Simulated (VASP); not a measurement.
# BaTiO3 (Pm-3m) in VASP: single point with revPBE

Aim: the single point of BaTiO3 with revPBE.

All numbers are computed with VASP 6.6.1; they aren't measurements. Logs are shortened: lines on timing, memory, paths and dates and some standing lists are left out, and cuts for length are marked.

## (1) The cell of the first run

Symmetry: Pm-3m, No. 221, cubic system. The conventional cell has a = 3.951 Å, b = 3.951 Å, c = 3.951 Å, α = 90.00°, β = 90.00°, γ = 90.00°. Within 3.7 Å of Ba (site symmetry m-3m) lie 12 O at 2.79 Å and 8 Ti at 3.42 Å. Within 2.6 Å of Ti (site symmetry m-3m) lie 6 O at 1.98 Å. Within 2.6 Å of O (site symmetry 4/mmm) lie 2 Ti at 1.98 Å.

## (2) Single point, revPBE

Contents of INCAR:

```
SYSTEM = BaTiO3
PREC = Accurate
ENCUT = 600
EDIFF = 1E-6
ISMEAR = 0
SIGMA = 0.1922
LREAL = .FALSE.
LASPH = .TRUE.
NELM = 120
ALGO = Normal
ISIF = 2
LWAVE = .FALSE.
LCHARG = .FALSE.
GGA = RE
NBANDS = 28
GGA_COMPAT = .FALSE.
```

Contents of KPOINTS:

```
Automatic mesh
0
G
  5 5 5
  0 0 0
```

Contents of POSCAR:

```
BaTiO3
1.0
    3.9510732400      0.0000000000      0.0000000000
    0.0000000000      3.9510732400      0.0000000000
    0.0000000000      0.0000000000      3.9510732400
Ba Ti O
1 1 3
Direct
    0.0000000000      0.0000000000      0.0000000000
    0.5000000000      0.5000000000      0.5000000000
    0.0000000000      0.5000000000      0.5000000000
    0.5000000000      0.0000000000      0.5000000000
    0.5000000000      0.5000000000      0.0000000000
```

Potentials or basis: VASP PAW PBE potentials, release 64 (Ba_sv, Ti_sv, O).

Started as:

```sh
> cat potpaw_PBE.64/Ba_sv/POTCAR potpaw_PBE.64/Ti_sv/POTCAR potpaw_PBE.64/O/POTCAR > POTCAR
> mpirun -np 1 vasp_std > vasp.out
```

OUTCAR:

```text
SYSTEM = BaTiO3
   PREC = Accurate
   ENCUT = 600
   EDIFF = 1E-6
   ISMEAR = 0
   LREAL = .FALSE.
   LASPH = .TRUE.
   NELM = 120
   ISIF = 2
   GGA = RE

 ion  position               nearest neighbor table
   1  0.000  0.000  0.000-   3 2.79   4 2.79   5 2.79   3 2.79   4 2.79   3 2.79   5 2.79   3 2.79
                             4 2.79   5 2.79   4 2.79   5 2.79   2 3.42   2 3.42   2 3.42   2 3.42
   2  0.500  0.500  0.500-   3 1.98   4 1.98   5 1.98   5 1.98   4 1.98   3 1.98   1 3.42   1 3.42
                             1 3.42   1 3.42   1 3.42   1 3.42   1 3.42   1 3.42
   3  0.000  0.500  0.500-   2 1.98   2 1.98   1 2.79   1 2.79   1 2.79   1 2.79
   4  0.500  0.000  0.500-   2 1.98   2 1.98   1 2.79   1 2.79   1 2.79   1 2.79
   5  0.500  0.500  0.000-   2 1.98   2 1.98   1 2.79   1 2.79   1 2.79   1 2.79

  LATTYP: Found a simple cubic cell.
 ALAT       =     3.9510732400

  Lattice vectors:

 A1 = (   3.9510732400,   0.0000000000,   0.0000000000)
 A2 = (   0.0000000000,   3.9510732400,   0.0000000000)
 A3 = (   0.0000000000,   0.0000000000,   3.9510732400)

Analysis of symmetry for initial positions (statically):
=====================================================================
 Subroutine PRICEL returns:
 Original cell was already a primitive cell.

 Routine SETGRP: Setting up the symmetry group for a
 simple cubic supercell.

 Subroutine GETGRP returns: Found 48 space group operations
 (whereof 48 operations were pure point group operations)
 out of a pool of 48 trial point group operations.

The static configuration has the point symmetry O_h .

Analysis of symmetry for dynamics (positions and initial velocities):
=====================================================================
 Subroutine PRICEL returns:
 Original cell was already a primitive cell.

 Routine SETGRP: Setting up the symmetry group for a
 simple cubic supercell.

 Subroutine GETGRP returns: Found 48 space group operations
 (whereof 48 operations were pure point group operations)
 out of a pool of 48 trial point group operations.

The dynamic configuration has the point symmetry O_h .

 Subroutine INISYM returns: Found 48 space group operations
 (whereof 48 operations are pure point group operations),
 and found     1 'primitive' translations

----------------------------------------------------------------------------------------

                                     Primitive cell

  volume of cell :      61.6801

  direct lattice vectors                    reciprocal lattice vectors
     3.951073240  0.000000000  0.000000000     0.253095789  0.000000000  0.000000000
     0.000000000  3.951073240  0.000000000     0.000000000  0.253095789  0.000000000
     0.000000000  0.000000000  3.951073240     0.000000000  0.000000000  0.253095789

  length of vectors
     3.951073240  3.951073240  3.951073240     0.253095789  0.253095789  0.253095789

  position of ions in fractional coordinates (direct lattice)
     0.000000000  0.000000000  0.000000000
     0.500000000  0.500000000  0.500000000
     0.000000000  0.500000000  0.500000000
     0.500000000  0.000000000  0.500000000
     0.500000000  0.500000000  0.000000000

  ion indices of the primitive-cell ions
   primitive index   ion index
                 1           1
                 2           2
                 3           3
                 4           4
                 5           5

----------------------------------------------------------------------------------------

 KPOINTS: Automatic mesh

Automatic generation of k-mesh.
 Grid dimensions read from file:
 generate k-points for:    5    5    5

 Generating k-lattice:

  Cartesian coordinates                     Fractional coordinates (reciprocal lattice)
     0.050619158  0.000000000  0.000000000     0.200000000  0.000000000  0.000000000
     0.000000000  0.050619158  0.000000000     0.000000000  0.200000000  0.000000000
     0.000000000  0.000000000  0.050619158     0.000000000  0.000000000  0.200000000

  Length of vectors
     0.050619158  0.050619158  0.050619158

  Shift w.r.t. Gamma in fractional coordinates (k-lattice)
     0.000000000  0.000000000  0.000000000

 Subroutine IBZKPT returns following result:
 ===========================================

 Found     10 irreducible k-points:

 Following reciprocal coordinates:
            Coordinates               Weight
  0.000000  0.000000  0.000000      1.000000
  0.200000  0.000000  0.000000      6.000000
  0.400000  0.000000  0.000000      6.000000
  0.200000  0.200000  0.000000     12.000000
  0.400000  0.200000  0.000000     24.000000
  0.400000  0.400000  0.000000     12.000000
  0.200000  0.200000  0.200000      8.000000
  0.400000  0.200000  0.200000     24.000000
  0.400000  0.400000  0.200000     24.000000
  0.400000  0.400000  0.400000      8.000000
   k-points           NKPTS =     10   k-points in BZ     NKDIM =     10   number of bands    NBANDS=     28
   number of dos      NEDOS =    301   number of ions     NIONS =      5
   total plane-waves  NPLWV =  32768
   dimension x,y,z NGX =    32 NGY =   32 NGZ =   32
   dimension x,y,z NGXF=    64 NGYF=   64 NGZF=   64
   ions per type =               1   1   3
   NGX,Y,Z   is equivalent  to a cutoff of  13.46, 13.46, 13.46 a.u.
   NGXF,Y,Z  is equivalent  to a cutoff of  26.93, 26.93, 26.93 a.u.
 SYSTEM =  BaTiO3
   PREC   = accura    normal or accurate (medium, high low for compatibility)
   ISTART =      0    job   : 0-new  1-cont  2-samecut
   ICHARG =      2    charge: 1-file 2-atom 10-const
   ISPIN  =      1    spin polarized calculation?
   LNONCOLLINEAR =      F non collinear calculations
   LSORBIT =      F    spin-orbit coupling
   LASPH  =      T    aspherical Exc in radial PAW
   ENCUT  =  600.0 eV  44.10 Ry    6.64 a.u.   7.89  7.89  7.89*2*pi/ulx,y,z
   NELM   =    120;   NELMIN=  2; NELMDL= -5     # of ELM steps
   EDIFF  = 0.1E-05   stopping-criterion for ELM
   LREAL  =      F    real-space projection
   EDIFFG = 0.1E-04   stopping-criterion for IOM
   NSW    =      0    number of steps for IOM
   IBRION =     -1    ionic relax: 0-MD 1-quasi-New 2-CG
   NFREE  =      0    steps in history (QN), initial steepest desc. (CG)
   ISIF   =      2    stress and relaxation
   ISYM   =      2    0-nonsym 1-usesym 2-fastsym
   POTIM  = 0.5000    time-step for ionic-motion
   TEBEG  =    0.0;   TEEND  =   0.0 temperature during run
   PSTRESS=    0.0 pullay stress
   NELECT =      40.0000    total number of electrons
   NUPDOWN=      -1.0000    fix difference up-down
   EMIN   =  10.00;   EMAX   =-10.00  energy-range for DOS
   EFERMI =   0.00;   METHOD = LEGACY
   ISMEAR =     0;   SIGMA  =   0.19  broadening in eV -4-tet -1-fermi 0-gaus
   EFERMI_NEDOS =   21; number of points for ismear=-14 and -15
   IALGO  =     38    algorithm
   IMIX   =      4    mixing-type and parameters
     AMIX     =   0.40;   BMIX     =  1.00
     AMIX_MAG =   1.60;   BMIX_MAG =  1.00
  volume/ion in A,a.u.               =      12.34        83.25
  Fermi-wavevector in a.u.,A,eV,Ry     =   1.417032  2.677803 27.320234  2.007981
  Thomas-Fermi vector in A             =   2.538305
   LORBIT       =      0    0 simple, 1 ext, 2 COOP (PROOUT), +10 PAW based schemes
   GGA     = RE    functional components
   LHFCALC =     F    Hartree Fock is set to
   AEXX    =    0.0000 exact exchange contribution
   IVDW    =     0    specifies the selected vdW correction
   LEPSILON=     F    determine dielectric tensor
   LRPA    =     F    only Hartree local field effects (RPA)
 non-spin polarized calculation
 Gauss-broadening in eV      SIGMA  =   0.19
  energy-cutoff  :      600.00
  volume of cell :       61.68
 maximum number of plane-waves:      2103
 NGX is ok and might be reduce to    32

 number of electron      39.9999976 magnetization

 Free energy of the ion-electron system (eV)
  ---------------------------------------------------
  ext. energy  EPLUGINS =         0.00000000
  ---------------------------------------------------
  free energy    TOTEN  =       -37.98977031 eV

  energy without entropy =      -37.98977031  energy(sigma->0) =      -37.98977031

 E-fermi :   5.0759     XC(G=0): -11.3213

 val. band max:        4.1331302497   @ k =   0.0000   0.0000   0.0000
 cond. band min:       6.0871311008   @ k =   0.0000   0.0000   0.0000
 fundamental gap:      1.9540008511
 Fermi energy:         5.0758876493

 k-point     1 :       0.0000    0.0000    0.0000
  band No.  band energies     occupation
      1     -52.3478      2.00000
      2     -28.5269      2.00000
      3     -28.5269      2.00000
      4     -28.5269      2.00000
      5     -20.5246      2.00000
      6     -12.8064      2.00000
[... 20 lines left out ...]
     27       9.4099      0.00000
     28      12.1706      0.00000

 k-point     2 :       0.2000    0.0000    0.0000
  band No.  band energies     occupation
      1     -52.3474      2.00000
      2     -28.5490      2.00000
      3     -28.5261      2.00000
      4     -28.5261      2.00000
      5     -20.4750      2.00000
      6     -12.8640      2.00000
[... 20 lines left out ...]
     27      10.1982      0.00000
     28      12.8651      0.00000

 k-point     3 :       0.4000    0.0000    0.0000
  band No.  band energies     occupation
      1     -52.3467      2.00000
      2     -28.5845      2.00000
      3     -28.5247      2.00000
      4     -28.5247      2.00000
      5     -20.3922      2.00000
      6     -13.0658      2.00000
[... 20 lines left out ...]
     27      11.7786      0.00000
     28      12.6496      0.00000

 k-point     4 :       0.2000    0.2000    0.0000
  band No.  band energies     occupation
      1     -52.3469      2.00000
      2     -28.5485      2.00000
      3     -28.5475      2.00000
      4     -28.5252      2.00000
      5     -20.4316      2.00000
      6     -12.8211      2.00000
[... 144 lines left out ...]
     27      12.4350      0.00000
     28      13.2049      0.00000

 k-point     9 :       0.4000    0.4000    0.2000
  band No.  band energies     occupation
      1     -52.3451      2.00000
      2     -28.5798      2.00000
      3     -28.5795      2.00000
      4     -28.5438      2.00000
      5     -20.2779      2.00000
      6     -12.4073      2.00000
[... 20 lines left out ...]
     27      12.7684      0.00000
     28      13.0050      0.00000

 k-point    10 :       0.4000    0.4000    0.4000
  band No.  band energies     occupation
      1     -52.3444      2.00000
      2     -28.5781      2.00000
      3     -28.5778      2.00000
      4     -28.5778      2.00000
      5     -20.2324      2.00000
      6     -12.0656      2.00000
[... 20 lines left out ...]
     27      12.1175      0.00000
     28      12.1175      0.00000

------------------------ aborting loop because EDIFF is reached ----------------------------------------

  FORCE on cell =-STRESS in cart. coord.  units (eV):
  Direction    XX          YY          ZZ          XY          YZ          ZX
  --------------------------------------------------------------------------------------
  -------------------------------------------------------------------------------------
  Total        5.5757129      5.5757129      5.5757129      0.0000000      0.0000000     -0.0000000
  in kB      144.8324054    144.8324054    144.8324054      0.0000000      0.0000000     -0.0000000
  external PRESSURE =     144.8324054 kB  Pullay stress =       0.0000000 kB

 VOLUME and BASIS-vectors are now :
 -----------------------------------------------------------------------------
  energy-cutoff  :      600.00
  volume of cell :       61.68
      direct lattice vectors                 reciprocal lattice vectors
     3.951073240  0.000000000  0.000000000     0.253095789  0.000000000  0.000000000
     0.000000000  3.951073240  0.000000000     0.000000000  0.253095789  0.000000000
     0.000000000  0.000000000  3.951073240     0.000000000  0.000000000  0.253095789

 POSITION                                       TOTAL-FORCE (eV/Angst)
 -----------------------------------------------------------------------------------
      0.00000      0.00000      0.00000         0.000000      0.000000      0.000000
      1.97554      1.97554      1.97554         0.000000      0.000000      0.000000
      0.00000      1.97554      1.97554         0.000000      0.000000      0.000000
      1.97554      0.00000      1.97554         0.000000      0.000000      0.000000
      1.97554      1.97554      0.00000         0.000000      0.000000      0.000000
 -----------------------------------------------------------------------------------
    total drift:                                0.000000     -0.000000     -0.000000

  FREE ENERGIE OF THE ION-ELECTRON SYSTEM (eV)
  ---------------------------------------------------
  free  energy   TOTEN  =       -37.9897703149 eV

  energy  without entropy=      -37.9897703149  energy(sigma->0) =      -37.98977031
```

It took 34 s on 1 thread of Intel Xeon (Emerald Rapids), shared host; peak memory 0.18 GiB.

Results:

```yaml
Free_energy: -37.9898 eV
Pressure: 14.5 GPa
Band_gap_on_the_k_mesh: 1.95 eV
```

Caveat: the cell stands under pressure; the PAW data sets were made with another functional, which shifts forces and pressure a little; spin-orbit coupling is left out, which moves the levels of the heavy elements; an odd mesh through Γ misses points on the zone boundary, where band edges can lie. As with any semilocal functional, this revPBE gap is likely too small.
